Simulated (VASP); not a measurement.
# TiO2 (I4/mmm) in VASP: single point with HSE06

Aim: the single point of TiO2 with HSE06.

Everything below comes from runs of VASP 6.6.1. Logs are shortened: lines on timing, memory, paths and dates and some standing lists are left out, and cuts for length are marked.

## 1. The cell of the first run

Symmetry: I4/mmm, No. 139, tetragonal system. Conventional cell: a = 3.390 Å, b = 3.390 Å, c = 5.047 Å, α = 90.00°, β = 90.00°, γ = 90.00°. Ti (site symmetry 4/mmm) has 8 O at 2.11 Å within 2.8 Å. O (site symmetry -4m2) has 4 Ti at 2.11 Å and 6 O at 2.40 to 2.52 Å within 2.8 Å.

## 2. Single point, HSE06 (uniaxial x strain +5.3%)

POSCAR reads:

```
TiO2
1.0
    0.0000000000      2.3968272404      2.3968272404
    2.5236194014      0.0000000000      2.3968272404
    2.5236194014      2.3968272404      0.0000000000
Ti O
1 2
Direct
    0.0000000000      0.0000000000      0.0000000000
    0.2500000000      0.2500000000      0.2500000000
    0.7500000000      0.7500000000      0.7500000000
```

INCAR.step1 reads:

```
SYSTEM = TiO2
  ALGO = Normal
  EDIFF = 1E-5
  ENCUT = 520
  GGA = PE
  ISIF = 2
  ISMEAR = 0
  KPAR = 4
  LASPH = .True.
  LREAL = .False.
  LWAVE = .True.
  NBANDS = 19
  NELM = 80
  PREC = Accurate
  SIGMA = 0.01
```

INCAR.step2 reads:

```
SYSTEM = TiO2
  ALGO = Normal
  EDIFF = 1E-6
  ENCUT = 520
  GGA = PE
  HFSCREEN = 0.2079
  ISIF = 2
  ISMEAR = 0
  ISTART = 1
  KPAR = 4
  LASPH = .True.
  LCHARG = .True.
  LHFCALC = .True.
  LREAL = .False.
  LVHAR = .True.
  LWAVE = .False.
  NBANDS = 19
  NELM = 80
  PREC = Accurate
  PRECFOCK = Normal
  SIGMA = 0.01
```

KPOINTS reads:

```
k-points
0
Gamma
  6 6 6
  0 0 0
```

Potentials or basis: VASP PAW PBE potentials, release 64 (Ti_sv, O).

On the command line:

```console
cat potpaw_PBE.64/Ti_sv/POTCAR potpaw_PBE.64/O/POTCAR > POTCAR
cp INCAR.step1 INCAR
mpirun -np 4 vasp_std > vasp.out
cp INCAR.step2 INCAR
mpirun -np 4 vasp_std > vasp.out
```

OUTCAR:

```text
SYSTEM = TiO2
   EDIFF = 1E-6
   ENCUT = 520
   GGA = PE
   HFSCREEN = 0.2079
   ISIF = 2
   ISMEAR = 0
   ISTART = 1
   LASPH = .True.
   LHFCALC = .True.
   LREAL = .False.
   NELM = 80
   PREC = Accurate
   PRECFOCK = Normal

 ion  position               nearest neighbor table
   1  0.000  0.000  0.000-   3 2.11   3 2.11   2 2.11   3 2.11   2 2.11   2 2.11   2 2.11   3 2.11

   2  0.250  0.250  0.250-   1 2.11   1 2.11   1 2.11   1 2.11
   3  0.750  0.750  0.750-   1 2.11   1 2.11   1 2.11   1 2.11

  LATTYP: Found a body centered tetragonal cell.
 ALAT       =     3.3896255900
 C/A-ratio  =     1.4890254598

  Lattice vectors:

 A1 = (   2.5236194014,   0.0000000000,   2.3968272404)
 A2 = (   2.5236194014,   0.0000000000,  -2.3968272404)
 A3 = (  -2.5236194014,   2.3968272404,   0.0000000000)

Analysis of symmetry for initial positions (statically):
=====================================================================
 Subroutine PRICEL returns:
 Original cell was already a primitive cell.

 Routine SETGRP: Setting up the symmetry group for a
 body centered tetragonal supercell.

 Subroutine GETGRP returns: Found 16 space group operations
 (whereof 16 operations were pure point group operations)
 out of a pool of 16 trial point group operations.

The static configuration has the point symmetry D_4h.

Analysis of symmetry for dynamics (positions and initial velocities):
=====================================================================
 Subroutine PRICEL returns:
 Original cell was already a primitive cell.

 Routine SETGRP: Setting up the symmetry group for a
 body centered tetragonal supercell.

 Subroutine GETGRP returns: Found 16 space group operations
 (whereof 16 operations were pure point group operations)
 out of a pool of 16 trial point group operations.

The dynamic configuration has the point symmetry D_4h.

 Subroutine INISYM returns: Found 16 space group operations
 (whereof 16 operations are pure point group operations),
 and found     1 'primitive' translations

----------------------------------------------------------------------------------------

                                     Primitive cell

  volume of cell :      28.9953

  direct lattice vectors                    reciprocal lattice vectors
     0.000000000  2.396827240  2.396827240    -0.198128133  0.208609111  0.208609111
     2.523619401  0.000000000  2.396827240     0.198128133 -0.208609111  0.208609111
     2.523619401  2.396827240  0.000000000     0.198128133  0.208609111 -0.208609111

  length of vectors
     3.389625590  3.480436137  3.480436137     0.355373437  0.355373437  0.355373437

  position of ions in fractional coordinates (direct lattice)
     0.000000000  0.000000000  0.000000000
     0.250000000  0.250000000  0.250000000
     0.750000000  0.750000000  0.750000000

  ion indices of the primitive-cell ions
   primitive index   ion index
                 1           1
                 2           2
                 3           3

----------------------------------------------------------------------------------------

 KPOINTS: k-points

Automatic generation of k-mesh.
 Grid dimensions read from file:
 generate k-points for:    6    6    6

 Generating k-lattice:

  Cartesian coordinates                     Fractional coordinates (reciprocal lattice)
    -0.033021355  0.034768185  0.034768185     0.166666667  0.000000000  0.000000000
     0.033021355 -0.034768185  0.034768185     0.000000000  0.166666667  0.000000000
     0.033021355  0.034768185 -0.034768185     0.000000000  0.000000000  0.166666667

  Length of vectors
     0.059228906  0.059228906  0.059228906

  Shift w.r.t. Gamma in fractional coordinates (k-lattice)
     0.000000000  0.000000000  0.000000000

 Subroutine IBZKPT returns following result:
 ===========================================

 Found     30 irreducible k-points:

 Following reciprocal coordinates:
            Coordinates               Weight
  0.000000  0.000000  0.000000      1.000000
  0.166667  0.000000  0.000000      8.000000
  0.333333 -0.000000 -0.000000      8.000000
  0.500000  0.000000  0.000000      4.000000
  0.166667  0.166667  0.000000      4.000000
  0.333333  0.166667 -0.000000     16.000000
[... 16 lines left out ...]
 -0.333333  0.500000  0.166667      4.000000
  0.333333 -0.333333  0.166667      8.000000
 [... further k-points ...]
   k-points           NKPTS =     30   k-points in BZ     NKDIM =    216   number of bands    NBANDS=     19
   number of dos      NEDOS =    301   number of ions     NIONS =      3
   total plane-waves  NPLWV =  21952
   dimension x,y,z NGX =    28 NGY =   28 NGZ =   28
   dimension x,y,z NGXF=    56 NGYF=   56 NGZF=   56
   ions per type =               1   2
   NGX,Y,Z   is equivalent  to a cutoff of  13.73, 13.37, 13.37 a.u.
   NGXF,Y,Z  is equivalent  to a cutoff of  27.47, 26.75, 26.75 a.u.
 SYSTEM =  TiO2
   PREC   = accura    normal or accurate (medium, high low for compatibility)
   ISTART =      1    job   : 0-new  1-cont  2-samecut
   ICHARG =      0    charge: 1-file 2-atom 10-const
   ISPIN  =      1    spin polarized calculation?
   LNONCOLLINEAR =      F non collinear calculations
   LSORBIT =      F    spin-orbit coupling
   LASPH  =      T    aspherical Exc in radial PAW
   ENCUT  =  520.0 eV  38.22 Ry    6.18 a.u.   6.30  6.47  6.47*2*pi/ulx,y,z
   NELM   =     80;   NELMIN=  2; NELMDL=  0     # of ELM steps
   EDIFF  = 0.1E-05   stopping-criterion for ELM
   LREAL  =      F    real-space projection
   EDIFFG = 0.1E-04   stopping-criterion for IOM
   NSW    =      0    number of steps for IOM
   IBRION =     -1    ionic relax: 0-MD 1-quasi-New 2-CG
   NFREE  =      0    steps in history (QN), initial steepest desc. (CG)
   ISIF   =      2    stress and relaxation
   ISYM   =      3    0-nonsym 1-usesym 2-fastsym
   POTIM  = 0.5000    time-step for ionic-motion
   TEBEG  =    0.0;   TEEND  =   0.0 temperature during run
   PSTRESS=    0.0 pullay stress
   NELECT =      24.0000    total number of electrons
   NUPDOWN=      -1.0000    fix difference up-down
   EMIN   =  10.00;   EMAX   =-10.00  energy-range for DOS
   EFERMI =   0.00;   METHOD = LEGACY
   ISMEAR =     0;   SIGMA  =   0.01  broadening in eV -4-tet -1-fermi 0-gaus
   EFERMI_NEDOS =   21; number of points for ismear=-14 and -15
   IALGO  =     38    algorithm
   IMIX   =      1    mixing-type and parameters
     AMIX     =   0.40;   BMIX     =  1.00
     AMIX_MAG =   1.60;   BMIX_MAG =  1.00
  volume/ion in A,a.u.               =       9.67        65.22
  Fermi-wavevector in a.u.,A,eV,Ry     =   1.537102  2.904702 32.146265  2.362684
  Thomas-Fermi vector in A             =   2.643658
   LORBIT       =      0    0 simple, 1 ext, 2 COOP (PROOUT), +10 PAW based schemes
   GGA     = PE    functional components
   LHFCALC =     T    Hartree Fock is set to
   PRECFOCK=normal    Normal, Fast or Accurate (Low or Medium for compatibility)
   ENCUT4O =  -1.0   cutoff for four orbital integrals eV
   NKREDX  =     1    reduce k-point grid by
   NKREDY  =     1    reduce k-point grid by
   NKREDZ  =     1    reduce k-point grid by
   AEXX    =    0.2500 exact exchange contribution
   HFSCREEN=    0.2079 screening length (either q_TF or 0.3 A-1)
   HFSCREENC=   0.2079 screening length for correlation (either q_TF or 0.3 A-1)
   ENCUTFOCK=  -1.0 apply spherical cutoff to Coloumb kernel
   IVDW    =     0    specifies the selected vdW correction
   LEPSILON=     F    determine dielectric tensor
   LRPA    =     F    only Hartree local field effects (RPA)
 non-spin polarized calculation
 Gauss-broadening in eV      SIGMA  =   0.01
  energy-cutoff  :      520.00
  volume of cell :       29.00
 maximum number of plane-waves:       800
 NGX is ok and might be reduce to    28

 number of electron      24.0000001 magnetization

 Free energy of the ion-electron system (eV)
  ---------------------------------------------------
  ext. energy  EPLUGINS =         0.00000000
  ---------------------------------------------------
  free energy    TOTEN  =       -32.08997939 eV

  energy without entropy =      -32.08997939  energy(sigma->0) =      -32.08997939

 E-fermi :   6.3346     XC(G=0):  -9.8002

 val. band max:        6.2016942450   @ k =   0.5000   0.5000   0.0000
 cond. band min:       8.3560042684   @ k =   0.0000   0.0000   0.0000
 fundamental gap:      2.1543100235
 Fermi energy:         6.3346442086

 k-point     1 :       0.0000    0.0000    0.0000
  band No.  band energies     occupation
      1     -56.4377      2.00000
      2     -30.8414      2.00000
      3     -30.8414      2.00000
      4     -30.8206      2.00000
      5     -15.3055      2.00000
      6     -11.4933      2.00000
[... 11 lines left out ...]
     18      14.6001      0.00000
     19      21.1343      0.00000

 k-point     2 :       0.1667    0.0000    0.0000
  band No.  band energies     occupation
      1     -56.4331      2.00000
      2     -30.8938      2.00000
      3     -30.8476      2.00000
      4     -30.8340      2.00000
      5     -14.9911      2.00000
      6     -11.8469      2.00000
[... 11 lines left out ...]
     18      15.6053      0.00000
     19      21.0771      0.00000

 k-point     3 :       0.3333   -0.0000   -0.0000
  band No.  band energies     occupation
      1     -56.4239      2.00000
      2     -31.0040      2.00000
      3     -30.8601      2.00000
      4     -30.8523      2.00000
      5     -14.2578      2.00000
      6     -12.5517      2.00000
[... 11 lines left out ...]
     18      17.2066      0.00000
     19      21.1018      0.00000

 k-point     4 :       0.5000    0.0000    0.0000
  band No.  band energies     occupation
      1     -56.4193      2.00000
      2     -31.0581      2.00000
      3     -30.8663      2.00000
      4     -30.8611      2.00000
      5     -13.7043      2.00000
      6     -13.0434      2.00000
[... 11 lines left out ...]
     18      17.4704      0.00000
     19      21.7002      0.00000

 k-point     5 :       0.1667    0.1667    0.0000
  band No.  band energies     occupation
      1     -56.4313      2.00000
      2     -30.9007      2.00000
      3     -30.8632      2.00000
      4     -30.8372      2.00000
      5     -14.8655      2.00000
      6     -11.9814      2.00000
[... 11 lines left out ...]
     18      15.6234      0.00000
     19      20.8031      0.00000
[... 334 lines left out ...]
      2     -30.9932      2.00000
      3     -30.9259      2.00000
      4     -30.8832      2.00000
      5     -13.8767      2.00000
      6     -12.7065      2.00000
[... 11 lines left out ...]
     18      18.2549      0.00000
     19      21.7830      0.00000

 k-point    22 :       0.3333    0.5000    0.1667
  band No.  band energies     occupation
      1     -56.4170      2.00000
      2     -31.0086      2.00000
      3     -30.9373      2.00000
      4     -30.8675      2.00000
      5     -13.7236      2.00000
      6     -12.8861      2.00000
[... 11 lines left out ...]
     18      18.0914      0.00000
     19      21.5945      0.00000

 k-point    23 :      -0.3333    0.5000    0.1667
  band No.  band energies     occupation
      1     -56.4128      2.00000
      2     -31.0288      2.00000
      3     -30.9280      2.00000
      4     -30.9221      2.00000
      5     -13.2591      2.00000
      6     -13.1587      2.00000
[... 11 lines left out ...]
     18      18.8833      0.00000
     19      22.1400      0.00000

 k-point    24 :       0.3333   -0.3333    0.1667
  band No.  band energies     occupation
      1     -56.4138      2.00000
      2     -31.0162      2.00000
      3     -30.9663      2.00000
      4     -30.8775      2.00000
      5     -13.3323      2.00000
      6     -13.1628      2.00000
[... 11 lines left out ...]
     18      18.7019      0.00000
     19      22.3384      0.00000

 [... further k-points ...]

------------------------ aborting loop because EDIFF is reached ----------------------------------------

  FORCE on cell =-STRESS in cart. coord.  units (eV):
  Direction    XX          YY          ZZ          XY          YZ          ZX
  --------------------------------------------------------------------------------------
  -------------------------------------------------------------------------------------
  Total       -6.2339000     -1.0582270     -1.0582270     -0.0000000      0.0000000      0.0000000
  in kB     -344.4634105    -58.4739036    -58.4739036     -0.0000000      0.0000000      0.0000000
  external PRESSURE =    -153.8037392 kB  Pullay stress =       0.0000000 kB

 VOLUME and BASIS-vectors are now :
 -----------------------------------------------------------------------------
  energy-cutoff  :      520.00
  volume of cell :       29.00
      direct lattice vectors                 reciprocal lattice vectors
     0.000000000  2.396827240  2.396827240    -0.198128133  0.208609111  0.208609111
     2.523619401  0.000000000  2.396827240     0.198128133 -0.208609111  0.208609111
     2.523619401  2.396827240  0.000000000     0.198128133  0.208609111 -0.208609111

 POSITION                                       TOTAL-FORCE (eV/Angst)
 -----------------------------------------------------------------------------------
      0.00000      0.00000      0.00000        -0.000000     -0.000000     -0.000000
      1.26181      1.19841      1.19841         0.000000      0.000000      0.000000
      3.78543      3.59524      3.59524        -0.000000     -0.000000      0.000000
 -----------------------------------------------------------------------------------
    total drift:                               -0.000000      0.000000      0.000000

  FREE ENERGIE OF THE ION-ELECTRON SYSTEM (eV)
  ---------------------------------------------------
  free  energy   TOTEN  =       -32.0899793916 eV

  energy  without entropy=      -32.0899793916  energy(sigma->0) =      -32.08997939
```

It took 40 min on 4 MPI ranks of Oxide Virtual Turin-like, shared host; peak memory 0.24 GiB.

What came out:

```yaml
Free_energy: -32.0900 eV
Pressure: -15.4 GPa
Band_gap_on_the_k_mesh: 2.15 eV (least direct gap 2.80 eV)
```

Caveat: the cell differs from its parent crystal (uniaxial x strain +5.3%); the stress differs along the axes, from -34 to -6 GPa; the structure was generated, so it needn't be the stable form of TiO2; the PAW data sets were made with another functional, which shifts forces and pressure a little.
